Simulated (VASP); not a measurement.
Crystal: MgSiN.

```
Mg Si N
1.0
     3.37332    0.00000    0.00000
     0.00000    3.37332    0.00000
     0.00000    0.00000    3.43587
Mg Si N
1 1 1
Cartesian
  1.6867 1.6867 1.7179
  1.6867 1.6867 0.0000
  0.0000 0.0000 0.0000
```

The cell was generated, and may not be a known phase.

* Program: VASP 6.6.1
* Task: relaxation of cell and atoms
* Functional: PBE
* Potentials or basis: VASP PAW PBE potentials, release 64 (Mg_sv, Si, N_h)
* Cutoff: 1330 eV
* k mesh: 6 × 6 × 6
* Occupations: gaussian, width 0.1 eV
* Spin: no spin polarisation

At the start: pressure 77.0 GPa; volume 13.03 Å³/atom.

**Question.** Where does the relaxation end?

**Answer.** Over 12 steps the energy falls by 4149.5 meV/atom and the volume is 14.25 Å³/atom (+9.3 %); space group P4/mmm (No. 123, to 0.1 Å) before and after.

Step by step:
```tsv
step	energy change (eV)	largest force (eV/Å)	pressure (GPa)	volume (Å³)
1	0.0000	0.0000	76.99	39.10
2	-9.8562	0.0000	-26.12	66.96
3	-11.1385	0.0000	-13.34	54.90
4	-11.1541	0.0000	-13.92	55.40
5	-11.1670	0.0000	-14.51	55.93
6	-12.3179	0.0000	-6.22	45.07
7	-12.4320	0.0000	1.67	41.81
8	-12.4468	0.0000	0.89	42.33
9	-12.4480	0.0000	0.61	42.54
10	-12.4480	0.0000	0.64	42.52
11	-12.4484	0.0000	-0.36	42.88
12	-12.4485	0.0000	0.01	42.75
```

Final structure:
```yaml
crystal:
  lattice:
    - [2.75229, 0.00000, 0.00000]
    - [0.00000, 2.75229, 0.00000]
    - [0.00000, 0.00000, 5.64348]
  atoms:
    - { symbol: Mg, position: [0.50000, 0.50000, 0.50000] }
    - { symbol: Si, position: [0.50000, 0.50000, 0.00000] }
    - { symbol: N, position: [0.00000, 0.00000, 0.00000] }
```

Caveat: a cell axis changed by over 15 % at a fixed basis, so the end point is rough; an odd number of electrons without spin polarisation forces a metal; a magnetic or distorted state may lie lower.

The PBE cell relaxation behind this (3 atoms in its input) took 7.1 min (wall time) on one MPI rank of AMD EPYC 7R13 (Zen 3). Command: `mpirun -np 1 vasp_std > vasp.out`. The host was shared, so the time is rough.
